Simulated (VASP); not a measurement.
A run of VASP 6.6.1 is set up as follows.

INCAR

```
SYSTEM = ZnS
PREC = Accurate
ENCUT = 600
EDIFF = 1E-6
ISMEAR = 0
SIGMA = 0.02
LREAL = Auto
LASPH = .TRUE.
NELM = 60
ALGO = Normal
ISIF = 4
LWAVE = .FALSE.
LCHARG = .FALSE.
GGA = PE
IBRION = 2
NSW = 50
EDIFFG = -0.01
LUSENCCL = .FALSE.
```

KPOINTS

```
Automatic mesh
0
G
  9 9 2
  0 0 0
```

The input POSCAR:

```
ZnS
1.0
    3.6867967653      0.0000000000      0.0000000000
   -1.8433983826      3.1928596573      0.0000000000
    0.0000000000      0.0000000000     24.1241124145
Zn S
8 8
Direct
    0.3333333333      0.6666666667      0.1252077999
    0.0000000000      0.0000000000      0.0003359986
    0.6666666667      0.3333333333      0.6248051250
    0.6666666667      0.3333333333      0.8752304601
    0.0000000000      0.0000000000      0.7498938195
    0.3333333333      0.6666666667      0.4999123449
    0.0000000000      0.0000000000      0.3750106633
    0.6666666667      0.3333333333      0.2501088431
    0.6666666667      0.3333333333      0.3437506067
    0.6666666667      0.3333333333      0.7184365921
    0.3333333333      0.6666666667      0.2188487754
    0.0000000000      0.0000000000      0.8436940816
    0.6666666667      0.3333333333      0.9690097082
    0.0000000000      0.0000000000      0.0939502541
    0.3333333333      0.6666666667      0.5935534195
    0.0000000000      0.0000000000      0.4686525082
```

Potentials or basis: VASP PAW PBE potentials, release 64 (Zn, S).

The run is started by

```sh
$ cat potpaw_PBE.64/Zn/POTCAR potpaw_PBE.64/S/POTCAR > POTCAR
$ mpirun -np 1 vasp_std > vasp.out
```

(1) Estimate the band gap on the k mesh.

Answers

(1) 2.61 eV.

Cost: the PBE cell relaxation behind this (16 atoms in its input) took 8 min of wall time on one NVIDIA H100 GPU, with one MPI rank of Intel Xeon Platinum 8481C (Sapphire Rapids). The host and GPU were shared with other jobs.
